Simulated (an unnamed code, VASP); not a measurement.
One calculation of I, two programs

```
CELL_PARAMETERS angstrom
3.56694 -2.15638 0.00000
3.56694 2.15638 0.00000
0.00000 0.00000 9.54084
ATOMIC_POSITIONS crystal
I 0.82119 0.17881 0.12308
I 0.17881 0.82119 0.87692
I 0.32119 0.67881 0.37692
I 0.67881 0.32119 0.62308
```

Alike in both runs: functional LDA; k mesh 12 × 12 × 6; occupations gaussian, width 0.05 eV; no spin polarisation.

The unnamed code relaxed the structure, and its values are those at the end. VASP's run is a single point on that final structure, the one shown.

```csv
,VASP,unnamed code
version,VASP 6.6.1,unnamed code
potentials or method,"VASP PAW LDA potentials, release 64 (I)","scalar-relativistic, plane waves, PAW"
plane-wave cutoff (eV),520,600
valence electrons in the cell,28,68
```

VASP gave:

| Item | Value |
| --- | --- |
| gap on the k mesh at the Fermi level (eV) | 0.71 |
| least direct gap on the mesh (eV) | 0.96 |
| pressure (GPa) | 0.0 |
| rms of the force components (eV/Å) | 0.005 |

**Question.** Which values does the unnamed code return?

**Answer.** gap on the k mesh at the Fermi level (eV): 0.71; least direct gap on the mesh (eV): 0.96; pressure (GPa): 0.0; rms of the force components (eV/Å): 0.002.

LDA's correlation is that of Perdew and Zunger in VASP and of Perdew and Wang (1992) in the unnamed code. VASP's potentials hold 28 valence electrons a cell and the unnamed code's 68, so a difference there can come from the potentials and not from the codes.

Neither program's run includes spin-orbit coupling.
